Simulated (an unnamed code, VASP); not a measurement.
## K2As3: VASP beside the unnamed code

```xyz
5
Lattice="3.9261 0.0000 0.0000 -1.9630 3.4001 0.0000 0.0000 0.0000 11.4979" Properties=species:S:1:pos:R:3 pbc="T T T"
K     0.0000    2.2667    2.4078
K     1.9630    1.1334    9.0901
As    0.0000    0.0000    0.0000
As    0.0000    2.2667    6.3264
As    1.9630    1.1334    5.1716
```

Alike in both runs: task relaxation of cell and atoms; functional PBE; k mesh 12 × 12 × 4; occupations gaussian, width 0.1 eV; no spin polarisation.

|  | VASP | unnamed code |
| --- | --- | --- |
| version | VASP 6.6.1 | unnamed code |
| potentials or method | VASP PAW PBE potentials, release 64 (K_sv, As) | scalar-relativistic, plane waves, PAW |
| plane-wave cutoff (eV) | 600 | 420 |
| valence electrons in the cell | 33 | 63 |

|  | VASP | unnamed code | unnamed code less VASP |
| --- | --- | --- | --- |
| gap on the k mesh at the Fermi level, each at its own relaxed structure (eV) | none | none | - |
| relaxed volume (Å³/atom) | 31.36 | 31.28 | -0.084 |
| relaxed length of the cell vector where the two differ most in proportion (Å) | 3.963 | 3.958 | -0.0047 |

A gap of «none» marks a metal or a gap that the smearing closes. VASP's potentials hold 33 valence electrons a cell and the unnamed code's 63, so a difference there can come from the potentials and not from the codes.

Run times:

|  | VASP | unnamed code |
| --- | --- | --- |
| wall time | not given | 129 s |
| run on | 1 core | 1 thread |
| processor | Intel Xeon Platinum 8259CL (Skylake/Cascade Lake) | Arm Neoverse V2 |
| launch command | `mpirun -np 1 vasp_std > vasp.out` | `dft run input.yaml --threads 1 --pin off --max-ram 2560MiB --backend cpu --events-out ev --progress --plain --runs-dir out` |

Each run was timed once on a shared host, so it is rough. The unnamed code's time covers its whole relaxation, of 6 steps. The unnamed code was a development build. These times show the scale of the cost.
